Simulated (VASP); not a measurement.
# Co (P6/mmm) in VASP: further runs

The runs below take Co through single point, relaxation of cell and atoms, with revPBE.

All numbers are computed with VASP 6.6.1; they aren't measurements. Logs are shortened: lines on timing, memory, paths and dates and some standing lists are left out, and cuts for length are marked.

### Step 1. The cell of the first run

Symmetry: P6/mmm, No. 191, hexagonal system. Conventional cell: a = 4.034 Å, b = 4.034 Å, c = 2.474 Å, α = 90.00°, β = 90.00°, γ = 120.00°. Within 3.3 Å of Co (site symmetry 6/mmm) lie 14 Co at 2.47 to 2.64 Å. Co (site symmetry -6m2) has 11 Co at 2.33 to 2.64 Å within 3.1 Å.

### Step 2. Single point, revPBE (volume scaled by 1.08)

INCAR reads:

```
SYSTEM = Co
ALGO = Normal ; EDIFF = 1E-7
ENCUT = 520 ; GGA = RE
ISIF = 2 ; ISMEAR = -1
LASPH = .True. ; LCHARG = .True.
LELF = .True. ; LREAL = .False.
LVHAR = .True. ; LWAVE = .False.
NBANDS = 20 ; NELM = 100
PREC = Accurate ; SIGMA = 0.1
```

KPOINTS reads:

```
k-points
0
Gamma
  10 10 15
  0 0 0
```

POSCAR reads:

```
Co
1.0
    4.0341296071      0.0000000000      0.0000000000
   -2.0170648036      3.4936587219      0.0000000000
    0.0000000000      0.0000000000      2.4735875930
Co
3
Direct
    0.0000000000      0.0000000000      0.0000000000
    0.3333333333      0.6666666667      0.5000000000
    0.6666666667      0.3333333333      0.5000000000
```

Potentials or basis: VASP PAW PBE potentials, release 64 (Co).

Command:

```
$ cat potpaw_PBE.64/Co/POTCAR > POTCAR
$ mpirun -np 1 vasp_std > vasp.out
```

OUTCAR:

```text
SYSTEM = Co
   EDIFF = 1E-7
   ENCUT = 520
   GGA = RE
   ISIF = 2
   ISMEAR = -1
   LASPH = .True.
   LREAL = .False.
   NELM = 100
   PREC = Accurate

 ion  position               nearest neighbor table
   1  0.000  0.000  0.000-   2 2.64   3 2.64   2 2.64   3 2.64   3 2.64   3 2.64   2 2.64   2 2.64
                             3 2.64   3 2.64   2 2.64   2 2.64
   2  0.333  0.667  0.500-   3 2.33   3 2.33   3 2.33   1 2.64   1 2.64   1 2.64   1 2.64   1 2.64
                             1 2.64
   3  0.667  0.333  0.500-   2 2.33   2 2.33   2 2.33   1 2.64   1 2.64   1 2.64   1 2.64   1 2.64
                             1 2.64

  LATTYP: Found a hexagonal cell.
 ALAT       =     4.0341296071
 C/A-ratio  =     0.6131651270

  Lattice vectors:

 A1 = (   4.0341296071,   0.0000000000,   0.0000000000)
 A2 = (  -2.0170648036,   3.4936587219,   0.0000000000)
 A3 = (   0.0000000000,   0.0000000000,   2.4735875930)

Analysis of symmetry for initial positions (statically):
=====================================================================
 Subroutine PRICEL returns:
 Original cell was already a primitive cell.

 Routine SETGRP: Setting up the symmetry group for a
 hexagonal supercell.

 Subroutine GETGRP returns: Found 24 space group operations
 (whereof 24 operations were pure point group operations)
 out of a pool of 24 trial point group operations.

The static configuration has the point symmetry D_6h.

Analysis of symmetry for dynamics (positions and initial velocities):
=====================================================================
 Subroutine PRICEL returns:
 Original cell was already a primitive cell.

 Routine SETGRP: Setting up the symmetry group for a
 hexagonal supercell.

 Subroutine GETGRP returns: Found 24 space group operations
 (whereof 24 operations were pure point group operations)
 out of a pool of 24 trial point group operations.

The dynamic configuration has the point symmetry D_6h.

 Subroutine INISYM returns: Found 24 space group operations
 (whereof 24 operations are pure point group operations),
 and found     1 'primitive' translations

----------------------------------------------------------------------------------------

                                     Primitive cell

  volume of cell :      34.8624

  direct lattice vectors                    reciprocal lattice vectors
     4.034129607  0.000000000  0.000000000     0.247884946  0.143116440  0.000000000
    -2.017064804  3.493658722  0.000000000     0.000000000  0.286232881  0.000000000
     0.000000000  0.000000000  2.473587593     0.000000000  0.000000000  0.404271109

  length of vectors
     4.034129607  4.034129607  2.473587593     0.286232881  0.286232881  0.404271109

  position of ions in fractional coordinates (direct lattice)
     0.000000000  0.000000000  0.000000000
     0.333333333  0.666666667  0.500000000
     0.666666667  0.333333333  0.500000000

  ion indices of the primitive-cell ions
   primitive index   ion index
                 1           1
                 2           2
                 3           3

----------------------------------------------------------------------------------------

 KPOINTS: k-points

Automatic generation of k-mesh.
 Grid dimensions read from file:
 generate k-points for:   10   10   15

 Generating k-lattice:

  Cartesian coordinates                     Fractional coordinates (reciprocal lattice)
     0.024788495  0.014311644  0.000000000     0.100000000  0.000000000  0.000000000
     0.000000000  0.028623288  0.000000000     0.000000000  0.100000000  0.000000000
     0.000000000  0.000000000  0.026951407     0.000000000  0.000000000  0.066666667

  Length of vectors
     0.028623288  0.028623288  0.026951407

  Shift w.r.t. Gamma in fractional coordinates (k-lattice)
     0.000000000  0.000000000  0.000000000

 Subroutine IBZKPT returns following result:
 ===========================================

 Found    112 irreducible k-points:

 Following reciprocal coordinates:
            Coordinates               Weight
  0.000000  0.000000  0.000000      1.000000
  0.100000 -0.000000  0.000000      6.000000
  0.200000 -0.000000  0.000000      6.000000
  0.300000  0.000000  0.000000      6.000000
  0.400000  0.000000  0.000000      6.000000
  0.500000 -0.000000  0.000000      3.000000
[... 16 lines left out ...]
  0.300000  0.100000  0.066667     24.000000
  0.400000  0.100000  0.066667     24.000000
 [... further k-points ...]
   k-points           NKPTS =    112   k-points in BZ     NKDIM =    112   number of bands    NBANDS=     20
   number of dos      NEDOS =    301   number of ions     NIONS =      3
   total plane-waves  NPLWV =  16200
   dimension x,y,z NGX =    30 NGY =   30 NGZ =   18
   dimension x,y,z NGXF=    60 NGYF=   60 NGZF=   36
   ions per type =               3
   NGX,Y,Z   is equivalent  to a cutoff of  12.36, 12.36, 12.10 a.u.
   NGXF,Y,Z  is equivalent  to a cutoff of  24.73, 24.73, 24.20 a.u.
 SYSTEM =  Co
   PREC   = accura    normal or accurate (medium, high low for compatibility)
   ISTART =      0    job   : 0-new  1-cont  2-samecut
   ICHARG =      2    charge: 1-file 2-atom 10-const
   ISPIN  =      1    spin polarized calculation?
   LNONCOLLINEAR =      F non collinear calculations
   LSORBIT =      F    spin-orbit coupling
   LASPH  =      T    aspherical Exc in radial PAW
   ENCUT  =  520.0 eV  38.22 Ry    6.18 a.u.   7.50  7.50  4.60*2*pi/ulx,y,z
   NELM   =    100;   NELMIN=  2; NELMDL= -5     # of ELM steps
   EDIFF  = 0.1E-06   stopping-criterion for ELM
   LREAL  =      F    real-space projection
   EDIFFG = 0.1E-05   stopping-criterion for IOM
   NSW    =      0    number of steps for IOM
   IBRION =     -1    ionic relax: 0-MD 1-quasi-New 2-CG
   NFREE  =      0    steps in history (QN), initial steepest desc. (CG)
   ISIF   =      2    stress and relaxation
   ISYM   =      2    0-nonsym 1-usesym 2-fastsym
   POTIM  = 0.5000    time-step for ionic-motion
   TEBEG  =    0.0;   TEEND  =   0.0 temperature during run
   PSTRESS=    0.0 pullay stress
   NELECT =      27.0000    total number of electrons
   NUPDOWN=      -1.0000    fix difference up-down
   EMIN   =  10.00;   EMAX   =-10.00  energy-range for DOS
   EFERMI =   0.00;   METHOD = LEGACY
   ISMEAR =    -1;   SIGMA  =   0.10  broadening in eV -4-tet -1-fermi 0-gaus
   EFERMI_NEDOS =   21; number of points for ismear=-14 and -15
   IALGO  =     38    algorithm
   IMIX   =      4    mixing-type and parameters
     AMIX     =   0.40;   BMIX     =  1.00
     AMIX_MAG =   1.60;   BMIX_MAG =  1.00
  volume/ion in A,a.u.               =      11.62        78.42
  Fermi-wavevector in a.u.,A,eV,Ry     =   1.503408  2.841029 30.752376  2.260236
  Thomas-Fermi vector in A             =   2.614522
   LORBIT       =      0    0 simple, 1 ext, 2 COOP (PROOUT), +10 PAW based schemes
   GGA     = RE    functional components
   LHFCALC =     F    Hartree Fock is set to
   AEXX    =    0.0000 exact exchange contribution
   IVDW    =     0    specifies the selected vdW correction
   LEPSILON=     F    determine dielectric tensor
   LRPA    =     F    only Hartree local field effects (RPA)
 non-spin polarized calculation
  energy-cutoff  :      520.00
  volume of cell :       34.86
 maximum number of plane-waves:       957
 NGX is ok and might be reduce to    30
   NGX = 15   NGY = 15   NGZ =  9

 number of electron      27.0000008 magnetization

 Free energy of the ion-electron system (eV)
  ---------------------------------------------------
  ext. energy  EPLUGINS =         0.00000000
  ---------------------------------------------------
  free energy    TOTEN  =       -18.74135683 eV

  energy without entropy =      -18.40289903  energy(sigma->0) =      -18.57212793

 E-fermi :   9.2539     XC(G=0): -12.9269

 val. band max:        9.2535829889   @ k =   0.4000   0.1000   0.0667
 cond. band min:       9.2550987481   @ k =   0.1000  -0.0000   0.4667
 fundamental gap:      0.0015157592
 Fermi energy:         9.2539464714

 k-point     1 :       0.0000    0.0000    0.0000
  band No.  band energies     occupation
      1       0.9077      2.00000
      2       5.6521      2.00000
      3       6.7450      2.00000
      4       6.7450      2.00000
      5       6.7691      2.00000
      6       6.7691      2.00000
[... 12 lines left out ...]
     19      15.7762      0.00000
     20      15.7762      0.00000

 k-point     2 :       0.1000   -0.0000    0.0000
  band No.  band energies     occupation
      1       1.0416      2.00000
      2       5.6598      2.00000
      3       6.4077      2.00000
      4       6.5728      2.00000
      5       6.7754      2.00000
      6       7.0693      2.00000
[... 12 lines left out ...]
     19      16.4751      0.00000
     20      17.3421      0.00000

 k-point     3 :       0.2000   -0.0000    0.0000
  band No.  band energies     occupation
      1       1.4367      2.00000
      2       5.5925      2.00000
      3       6.0664      2.00000
      4       6.5050      2.00000
      5       6.5051      2.00000
      6       7.2072      2.00000
[... 12 lines left out ...]
     19      16.3560      0.00000
     20      19.0341      0.00000

 k-point     4 :       0.3000    0.0000    0.0000
  band No.  band energies     occupation
      1       2.0713      2.00000
      2       5.3139      2.00000
      3       5.6769      2.00000
      4       6.3751      2.00000
      5       6.5314      2.00000
      6       7.1222      2.00000
[... 12 lines left out ...]
     19      16.2234      0.00000
     20      20.8444      0.00000

 k-point     5 :       0.4000    0.0000    0.0000
  band No.  band energies     occupation
      1       2.9029      2.00000
      2       4.7797      2.00000
      3       5.2015      2.00000
      4       6.5245      2.00000
      5       6.6106      2.00000
      6       6.9581      2.00000
[... 12 lines left out ...]
     19      16.1521      0.00000
     20      22.7725      0.00000

 k-point     6 :       0.5000   -0.0000    0.0000
  band No.  band energies     occupation
      1       3.8019      2.00000
      2       3.9114      2.00000
      3       5.0845      2.00000
      4       6.6600      2.00000
      5       6.7394      2.00000
      6       6.7513      2.00000
[... 12 lines left out ...]
     19      16.1307      0.00000
     20      24.7659      0.00000

 k-point     7 :       0.1000    0.1000    0.0000
  band No.  band energies     occupation
      1       1.3060      2.00000
      2       5.6334      2.00000
      3       6.1797      2.00000
      4       6.3108      2.00000
      5       6.8937      2.00000
      6       7.0672      2.00000
[... 12 lines left out ...]
     19      17.2963      0.00000
     20      17.3497      0.00000
[... 277 lines left out ...]
 k-point    20 :       0.5000   -0.0000    0.0667
  band No.  band energies     occupation
      1       3.8951      2.00000
      2       4.0024      2.00000
      3       5.1505      2.00000
      4       6.6573      2.00000
      5       6.7732      2.00000
      6       6.7916      2.00000
[... 12 lines left out ...]
     19      16.1485      0.00000
     20      24.8602      0.00000

 k-point    21 :       0.1000    0.1000    0.0667
  band No.  band energies     occupation
      1       1.4213      2.00000
      2       5.7078      2.00000
      3       6.1927      2.00000
      4       6.3012      2.00000
      5       6.9047      2.00000
      6       7.0089      2.00000
[... 12 lines left out ...]
     19      17.3654      0.00000
     20      17.4207      0.00000

 k-point    22 :       0.2000    0.1000    0.0667
  band No.  band energies     occupation
      1       1.9321      2.00000
      2       5.5039      2.00000
      3       5.8620      2.00000
      4       6.2952      2.00000
      5       6.7688      2.00000
      6       7.1771      2.00000
[... 12 lines left out ...]
     19      17.0605      0.00000
     20      18.9091      0.00000

 k-point    23 :       0.3000    0.1000    0.0667
  band No.  band energies     occupation
      1       2.6575      2.00000
      2       5.1413      2.00000
      3       5.4225      2.00000
      4       6.4536      2.00000
      5       6.6956      2.00000
      6       7.1049      2.00000
[... 12 lines left out ...]
     19      16.8603      0.00000
     20      20.7104      0.00000

 k-point    24 :       0.4000    0.1000    0.0667
  band No.  band energies     occupation
      1       3.5321      2.00000
      2       4.4496      2.00000
      3       5.1505      2.00000
      4       6.6788      2.00000
      5       6.7048      2.00000
      6       6.9137      2.00000
[... 12 lines left out ...]
     19      16.7715      0.00000
     20      22.7264      0.00000

 [... further k-points ...]

------------------------ aborting loop because EDIFF is reached ----------------------------------------

  FORCE on cell =-STRESS in cart. coord.  units (eV):
  Direction    XX          YY          ZZ          XY          YZ          ZX
  --------------------------------------------------------------------------------------
  -------------------------------------------------------------------------------------
  Total       -3.2341839     -3.2341839     -3.0025366      0.0000000      0.0000000      0.0000000
  in kB     -148.6338299   -148.6338299   -137.9879835      0.0000000      0.0000000      0.0000000
  external PRESSURE =    -145.0852145 kB  Pullay stress =       0.0000000 kB

 VOLUME and BASIS-vectors are now :
 -----------------------------------------------------------------------------
  energy-cutoff  :      520.00
  volume of cell :       34.86
      direct lattice vectors                 reciprocal lattice vectors
     4.034129607  0.000000000  0.000000000     0.247884946  0.143116440  0.000000000
    -2.017064804  3.493658722  0.000000000     0.000000000  0.286232881  0.000000000
     0.000000000  0.000000000  2.473587593     0.000000000  0.000000000  0.404271109

 POSITION                                       TOTAL-FORCE (eV/Angst)
 -----------------------------------------------------------------------------------
      0.00000      0.00000      0.00000        -0.000000      0.000000      0.000000
     -0.00000      2.32911      1.23679        -0.000000      0.000000      0.000000
      2.01706      1.16455      1.23679         0.000000      0.000000     -0.000000
 -----------------------------------------------------------------------------------
    total drift:                               -0.000000      0.000000      0.000000

  FREE ENERGIE OF THE ION-ELECTRON SYSTEM (eV)
  ---------------------------------------------------
  free  energy   TOTEN  =       -18.7413568310 eV

  energy  without entropy=      -18.4028990258  energy(sigma->0) =      -18.57212793
```

It took 3.2 min on 1 thread of AMD EPYC 7R13, shared host; peak memory 0.16 GiB.

Results:

* Free energy: -18.7414 eV
* Pressure: -14.5 GPa

Caveat: the PAW data sets were made with another functional, which shifts forces and pressure a little; the run has no spin polarisation. Spin polarisation is off, so any magnetic state and its effect on volume and gap are missing.

[end of part 1 of 3]
